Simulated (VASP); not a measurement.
# W2O (P6/mmm) in VASP: notebook, part 2 of 2

VASP 6.6.1. Earlier steps stand in the parts before.

**3. Relaxation of cell and atoms, PBE**

This run uses another cell than the first one, of 12.37 Å³/atom.

Contents of INCAR:

```
SYSTEM = W2O
  PREC = Accurate
  ENCUT = 600
  EDIFF = 1E-6
  ISMEAR = 0
  SIGMA = 0.1
  LREAL = .False.
  LASPH = .True.
  NELM = 60
  ALGO = Normal
  ISIF = 3
  LWAVE = .False.
  LCHARG = .False.
  GGA = PE
  IBRION = 2
  NSW = 90
  EDIFFG = -0.04
```

Contents of KPOINTS:

```
Automatic mesh
0
Gamma
  6 6 6
  0 0 0
```

Contents of POSCAR:

```
W2O
1.0
    3.4109224435      0.0000000000      0.0000000000
   -1.7054612217      2.9539454864      0.0000000000
    0.0000000000      0.0000000000      3.6828896815
W O
2 1
Direct
    0.3333333333      0.6666666667      0.5000000000
    0.6666666667      0.3333333333      0.5000000000
    0.0000000000      0.0000000000      0.0000000000
```

Potentials or basis: VASP PAW PBE potentials, release 64 (W_sv, O).

Run with:

```console
> cat potpaw_PBE.64/W_sv/POTCAR potpaw_PBE.64/O/POTCAR > POTCAR
> mpirun -np 1 vasp_std > vasp.out
```

OUTCAR:

```text
SYSTEM = W2O
   PREC = Accurate
   ENCUT = 600
   EDIFF = 1E-6
   ISMEAR = 0
   LREAL = .False.
   LASPH = .True.
   NELM = 60
   ISIF = 3
   GGA = PE
   IBRION = 2
   NSW = 90
   EDIFFG = -0.04

 ion  position               nearest neighbor table
   1  0.333  0.667  0.500-   2 1.97   2 1.97   2 1.97   3 2.70   3 2.70   3 2.70   3 2.70   3 2.70
                             3 2.70
   2  0.667  0.333  0.500-   1 1.97   1 1.97   1 1.97   3 2.70   3 2.70   3 2.70   3 2.70   3 2.70
                             3 2.70
   3  0.000  0.000  0.000-   1 2.70   2 2.70   1 2.70   2 2.70   1 2.70   1 2.70   2 2.70   2 2.70
                             2 2.70   2 2.70   1 2.70   1 2.70

  LATTYP: Found a hexagonal cell.
 ALAT       =     3.4109224435
 C/A-ratio  =     1.0797342193

  Lattice vectors:

 A1 = (   3.4109224435,   0.0000000000,   0.0000000000)
 A2 = (  -1.7054612217,   2.9539454864,   0.0000000000)
 A3 = (   0.0000000000,   0.0000000000,   3.6828896815)

Analysis of symmetry for initial positions (statically):
=====================================================================
 Subroutine PRICEL returns:
 Original cell was already a primitive cell.

 Routine SETGRP: Setting up the symmetry group for a
 hexagonal supercell.

 Subroutine GETGRP returns: Found 24 space group operations
 (whereof 24 operations were pure point group operations)
 out of a pool of 24 trial point group operations.

The static configuration has the point symmetry D_6h.

Analysis of symmetry for dynamics (positions and initial velocities):
=====================================================================
 Subroutine PRICEL returns:
 Original cell was already a primitive cell.

 Routine SETGRP: Setting up the symmetry group for a
 hexagonal supercell.

 Subroutine GETGRP returns: Found 24 space group operations
 (whereof 24 operations were pure point group operations)
 out of a pool of 24 trial point group operations.

The dynamic configuration has the point symmetry D_6h.

 Subroutine INISYM returns: Found 24 space group operations
 (whereof 24 operations are pure point group operations),
 and found     1 'primitive' translations

----------------------------------------------------------------------------------------

                                     Primitive cell

  volume of cell :      37.1076

  direct lattice vectors                    reciprocal lattice vectors
     3.410922444  0.000000000  0.000000000     0.293175825  0.169265141  0.000000000
    -1.705461222  2.953945486  0.000000000     0.000000000  0.338530282  0.000000000
     0.000000000  0.000000000  3.682889681     0.000000000  0.000000000  0.271525918

  length of vectors
     3.410922444  3.410922443  3.682889681     0.338530282  0.338530282  0.271525918

  position of ions in fractional coordinates (direct lattice)
     0.333333333  0.666666667  0.500000000
     0.666666667  0.333333333  0.500000000
     0.000000000  0.000000000  0.000000000

  ion indices of the primitive-cell ions
   primitive index   ion index
                 1           1
                 2           2
                 3           3

----------------------------------------------------------------------------------------

 KPOINTS: Automatic mesh

Automatic generation of k-mesh.
 Grid dimensions read from file:
 generate k-points for:    6    6    6

 Generating k-lattice:

  Cartesian coordinates                     Fractional coordinates (reciprocal lattice)
     0.048862637  0.028210857  0.000000000     0.166666667  0.000000000  0.000000000
     0.000000000  0.056421714  0.000000000     0.000000000  0.166666667  0.000000000
     0.000000000  0.000000000  0.045254320     0.000000000  0.000000000  0.166666667

  Length of vectors
     0.056421714  0.056421714  0.045254320

  Shift w.r.t. Gamma in fractional coordinates (k-lattice)
     0.000000000  0.000000000  0.000000000

 Subroutine IBZKPT returns following result:
 ===========================================

 Found     28 irreducible k-points:

 Following reciprocal coordinates:
            Coordinates               Weight
  0.000000  0.000000  0.000000      1.000000
  0.166667  0.000000  0.000000      6.000000
  0.333333  0.000000  0.000000      6.000000
  0.500000  0.000000  0.000000      3.000000
  0.166667  0.166667  0.000000      6.000000
  0.333333  0.166667  0.000000     12.000000
[... 16 lines left out ...]
  0.166667  0.000000  0.500000      6.000000
  0.333333  0.000000  0.500000      6.000000
 [... further k-points ...]
   k-points           NKPTS =     28   k-points in BZ     NKDIM =     28   number of bands    NBANDS=     21
   number of dos      NEDOS =    301   number of ions     NIONS =      3
   total plane-waves  NPLWV =  23520
   dimension x,y,z NGX =    28 NGY =   28 NGZ =   30
   dimension x,y,z NGXF=    56 NGYF=   56 NGZF=   60
   ions per type =               2   1
   NGX,Y,Z   is equivalent  to a cutoff of  13.65, 13.65, 13.54 a.u.
   NGXF,Y,Z  is equivalent  to a cutoff of  27.29, 27.29, 27.08 a.u.
 SYSTEM =  W2O
   PREC   = accura    normal or accurate (medium, high low for compatibility)
   ISTART =      0    job   : 0-new  1-cont  2-samecut
   ICHARG =      2    charge: 1-file 2-atom 10-const
   ISPIN  =      1    spin polarized calculation?
   LNONCOLLINEAR =      F non collinear calculations
   LSORBIT =      F    spin-orbit coupling
   LASPH  =      T    aspherical Exc in radial PAW
   ENCUT  =  600.0 eV  44.10 Ry    6.64 a.u.   6.81  6.81  7.36*2*pi/ulx,y,z
   NELM   =     60;   NELMIN=  2; NELMDL= -5     # of ELM steps
   EDIFF  = 0.1E-05   stopping-criterion for ELM
   LREAL  =      F    real-space projection
   EDIFFG = -.4E-01   stopping-criterion for IOM
   NSW    =     90    number of steps for IOM
   IBRION =      2    ionic relax: 0-MD 1-quasi-New 2-CG
   NFREE  =      1    steps in history (QN), initial steepest desc. (CG)
   ISIF   =      3    stress and relaxation
   ISYM   =      2    0-nonsym 1-usesym 2-fastsym
   POTIM  = 0.5000    time-step for ionic-motion
   TEBEG  =    0.0;   TEEND  =   0.0 temperature during run
   PSTRESS=    0.0 pullay stress
   NELECT =      34.0000    total number of electrons
   NUPDOWN=      -1.0000    fix difference up-down
   EMIN   =  10.00;   EMAX   =-10.00  energy-range for DOS
   EFERMI =   0.00;   METHOD = LEGACY
   ISMEAR =     0;   SIGMA  =   0.10  broadening in eV -4-tet -1-fermi 0-gaus
   EFERMI_NEDOS =   21; number of points for ismear=-14 and -15
   IALGO  =     38    algorithm
   IMIX   =      4    mixing-type and parameters
     AMIX     =   0.40;   BMIX     =  1.00
     AMIX_MAG =   1.60;   BMIX_MAG =  1.00
  volume/ion in A,a.u.               =      12.37        83.47
  Fermi-wavevector in a.u.,A,eV,Ry     =   1.590060  3.004777 34.399476  2.528290
  Thomas-Fermi vector in A             =   2.688813
   LORBIT       =      0    0 simple, 1 ext, 2 COOP (PROOUT), +10 PAW based schemes
   GGA     = PE    functional components
   LHFCALC =     F    Hartree Fock is set to
   AEXX    =    0.0000 exact exchange contribution
   IVDW    =     0    specifies the selected vdW correction
   LEPSILON=     F    determine dielectric tensor
   LRPA    =     F    only Hartree local field effects (RPA)
 conjugate gradient relaxation of ions
 non-spin polarized calculation
 Gauss-broadening in eV      SIGMA  =   0.10
  energy-cutoff  :      600.00
  volume of cell :       37.11
 maximum number of plane-waves:      1256
 NGX is ok and might be reduce to    28

--------------------------------------- Ionic step        1  -------------------------------------------

 number of electron      33.9999999 magnetization

 Free energy of the ion-electron system (eV)
  ---------------------------------------------------
  ext. energy  EPLUGINS =         0.00000000
  ---------------------------------------------------
  free energy    TOTEN  =       -15.41967978 eV

  energy without entropy =      -15.41339037  energy(sigma->0) =      -15.41653507

 E-fermi :  10.3260     XC(G=0): -13.0969

 val. band max:       10.3052426046   @ k =   0.3333   0.3333   0.1667
 cond. band min:      10.3274215601   @ k =   0.0000   0.0000   0.5000
 fundamental gap:      0.0221789555
 Fermi energy:        10.3260420262
[... 1850 lines left out ...]
  FREE ENERGIE OF THE ION-ELECTRON SYSTEM (eV)
  ---------------------------------------------------
  free  energy   TOTEN  =       -23.3849903905 eV

  energy  without entropy=      -23.3600338007  energy(sigma->0) =      -23.37251210

[... ionic steps 4 to 16 ...]

--------------------------------------- Ionic step       17  -------------------------------------------

 number of electron      34.0000000 magnetization

------------------------ aborting loop because EDIFF is reached ----------------------------------------
[... 69 lines left out ...]
--------------------------------------- Ionic step       19  -------------------------------------------

 number of electron      34.0000000 magnetization

 Free energy of the ion-electron system (eV)
  ---------------------------------------------------
  ext. energy  EPLUGINS =         0.00000000
  ---------------------------------------------------
  free energy    TOTEN  =       -27.12301651 eV

  energy without entropy =      -27.10883713  energy(sigma->0) =      -27.11592682

 E-fermi :   7.9805     XC(G=0): -12.5290

 val. band max:        7.9468437203   @ k =   0.5000   0.0000   0.3333
 cond. band min:       7.9846485884   @ k =   0.1667   0.1667   0.3333
 fundamental gap:      0.0378048681
 Fermi energy:         7.9804593418
[... 606 lines left out ...]
  FREE ENERGIE OF THE ION-ELECTRON SYSTEM (eV)
  ---------------------------------------------------
  free  energy   TOTEN  =       -27.1230165112 eV

  energy  without entropy=      -27.1088371320  energy(sigma->0) =      -27.11592682

 reached required accuracy - stopping structural energy minimisation
```

OSZICAR:

```text
N       E                     dE             d eps       ncg     rms          rms(c)
DAV:   1     0.413525216090E+03    0.41353E+03   -0.22611E+04  1176   0.210E+03
DAV:   2     0.556339292071E+01   -0.40796E+03   -0.39515E+03  1286   0.572E+02
[... 229 lines left out ...]
DAV:   1    -0.271238444367E+02   -0.99964E-03   -0.29950E-02  1176   0.178E+00    0.180E-01
DAV:   2    -0.271232838482E+02    0.56059E-03   -0.14554E-03  1364   0.340E-01    0.101E-01
DAV:   3    -0.271231352586E+02    0.14859E-03   -0.87550E-04  1411   0.175E-01    0.731E-02
DAV:   4    -0.271230173514E+02    0.11791E-03   -0.33722E-04  1518   0.143E-01    0.241E-02
DAV:   5    -0.271230183300E+02   -0.97860E-06   -0.25739E-05  1246   0.437E-02    0.741E-03
DAV:   6    -0.271230165440E+02    0.17860E-05   -0.40823E-06  1074   0.184E-02    0.247E-03
DAV:   7    -0.271230165112E+02    0.32830E-07   -0.23413E-07   608   0.498E-03
  19 F= -.27123017E+02 E0= -.27115927E+02  d E =-.172672E-03
```

Run time: 3.8 min. Hardware: 1 thread of Intel Xeon 6975P-C (Granite Rapids), shared host; peak memory 0.19 GiB.

Results:

- Free energy: -27.1230 eV
- Relaxed volume: 14.77 Å³/atom
- Relaxed cell: a = 4.359 Å, b = 4.359 Å, c = 2.692 Å, α = 90.00°, β = 90.00°, γ = 120.00°
- Space group after relaxing (to 0.1 Å): P6/mmm (No. 191)
- Pressure after relaxing: -0.2 GPa
- Band gap on the k mesh: zero (bands 17 and 18 overlap by 1.14 eV)

Stress tensor (GPa, compression positive):
```
-0.13  0.00  0.00
 0.00 -0.13  0.00
 0.00  0.00 -0.24
```

Final structure:
```
CELL_PARAMETERS angstrom
4.35895 0.00000 0.00000
-2.17948 3.77496 0.00000
0.00000 0.00000 2.69239
ATOMIC_POSITIONS crystal
W 0.33333 0.66667 0.50000
W 0.66667 0.33333 0.50000
O 0.00000 0.00000 0.00000
```

Levels at points of the mesh, in eV from the Fermi level:
```tsv
k point	band 14	band 15	band 16	band 17	band 18	band 19	band 20	band 21
(0.00, 0.00, 0.00)	-2.49	-0.74	-0.65	-0.65	1.56	1.56	2.18	2.18
(0.50, 0.00, 0.00)	-2.75	-1.73	-1.01	0.09	1.22	1.50	2.44	3.67
(0.00, 0.00, 0.50)	-3.43	-0.17	0.39	0.39	0.51	0.51	1.79	2.15
(0.50, 0.00, 0.50)	-1.69	-1.67	-1.48	-0.54	0.46	1.48	4.12	4.73
```

Caveat: the volume moved by over 15 % at a fixed basis, so the end points are rough; spin-orbit coupling is left out, which moves the levels of the heavy elements.

The gap in the log of VASP goes by the Fermi energy; the results here count the filled bands.